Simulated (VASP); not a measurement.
Write the native input for VASP 6.6.1 that does the following.

| Item | Value |
| --- | --- |
| Task | single point |
| Functional | PBE |
| Potentials or basis | VASP PAW PBE potentials, release 64 (Ga_d, Rb_sv, I) |
| Cutoff | 500 eV |
| k mesh | 3 × 3 × 3 |
| Occupations | tetrahedron |
| Spin | no spin polarisation |
| Dipole correction | no |
| Further INCAR settings | ALGO = Normal; EDIFF = 1e-06; NBANDS = 30 |

The structure of RbGaI3 lies in POSCAR:

```
RbGaI3
1.0
    5.9741110000      0.0000000000      0.0000000000
    0.0000000000      5.9741110000      0.0000000000
    0.0000000000      0.0000000000      5.9741110000
Ga Rb I
1 1 3
Direct
    0.0000000000      0.0000000000      0.0000000000
    0.5000000000      0.5000000000      0.5000000000
    0.5000000000      0.0000000000      0.0000000000
    0.0000000000      0.5000000000      0.0000000000
    0.0000000000      0.0000000000      0.5000000000
```

The input as run:

INCAR

```
SYSTEM = RbGaI3
PREC = Accurate
ENCUT = 500
EDIFF = 1E-6
ISMEAR = -5
SIGMA = 0.1
LREAL = .False.
LASPH = .True.
NELM = 120
ALGO = Normal
ISIF = 2
LWAVE = .False.
LCHARG = .False.
GGA = PE
NBANDS = 30
GGA_COMPAT = .False.
```

KPOINTS

```
Automatic mesh
0
Gamma
  3 3 3
  0 0 0
```

Potentials or basis: VASP PAW PBE potentials, release 64 (Ga_d, Rb_sv, I).

Run with:

```console
$ cat potpaw_PBE.64/Ga_d/POTCAR potpaw_PBE.64/Rb_sv/POTCAR potpaw_PBE.64/I/POTCAR > POTCAR
$ mpirun -np 1 vasp_std > vasp.out
```

Results of the run:

```
Pressure               : -0.5 GPa
Band gap on the k mesh : zero (an odd number of electrons rules out a gap without spin polarisation)
```

Caveat: spin-orbit coupling is left out, which moves the levels of the heavy elements; an odd number of electrons without spin polarisation forces a metal; a magnetic or distorted state may lie lower; tetrahedron occupations give inexact forces and stress in metals.

Wall time 43 s on 1 thread of Intel(R) Xeon(R) Processor (Emerald Rapids), on a shared host, peak memory 0.32 GiB.
